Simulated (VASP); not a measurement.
Write the native input for VASP 6.6.1 that does the following.

- Task: single point
- Functional: BLYP
- Potentials or basis: VASP PAW PBE potentials, release 64 (B)
- Cutoff: 500 eV
- k mesh: 14 × 14 × 12
- Occupations: fermi-dirac, width 0.1 eV
- Spin: no spin polarisation
- Dipole correction: no
- Further INCAR settings: ALGO = Normal; EDIFF = 1e-06; NBANDS = 12

The structure of B lies in POSCAR:

```
B
1.0
    2.8070007770      0.0000000000      0.0000000000
   -1.4035003885      2.4309339813      0.0000000000
    0.0000000000      0.0000000000      2.8197469423
B
3
Direct
    1.0000000000      1.0000000000      0.0000000000
    0.3333333333      0.6666666667      0.5000000000
    0.6666666667      0.3333333333      0.5000000000
```

This isn't the form of B at room conditions, which is rhombohedral.

The input as run:

INCAR

```
SYSTEM = B
AGGAC = 1.0
AGGAX = 1.0
ALDAC = 0.0
ALDAX = 1.0
ALGO = Normal
EDIFF = 1E-6
ENCUT = 500
GGA = B5
GGA_COMPAT = .False.
ISIF = 2
ISMEAR = -1
LASPH = .True.
LCHARG = .True.
LELF = .True.
LREAL = .False.
LVHAR = .True.
LWAVE = .False.
NBANDS = 12
NELM = 120
PREC = Accurate
SIGMA = 0.1
```

KPOINTS

```
k-points
0
Gamma
  14 14 12
  0 0 0
```

Potentials or basis: VASP PAW PBE potentials, release 64 (B).

Command:

```sh
$ cat potpaw_PBE.64/B/POTCAR > POTCAR
$ mpirun -np 1 vasp_std > vasp.out
```

Results of the run:

- Pressure: 19.4 GPa
- Band gap on the k mesh: zero (an odd number of electrons rules out a gap without spin polarisation)

Caveat: the stress differs along the axes, from 11 to 24 GPa; the PAW data sets were made with another functional, which shifts forces and pressure a little; an odd number of electrons without spin polarisation forces a metal; a magnetic or distorted state may lie lower.

Wall time 66 s on 1 thread of Intel(R) Xeon(R) Processor (Emerald Rapids) (shared host), peak memory 0.14 GiB.
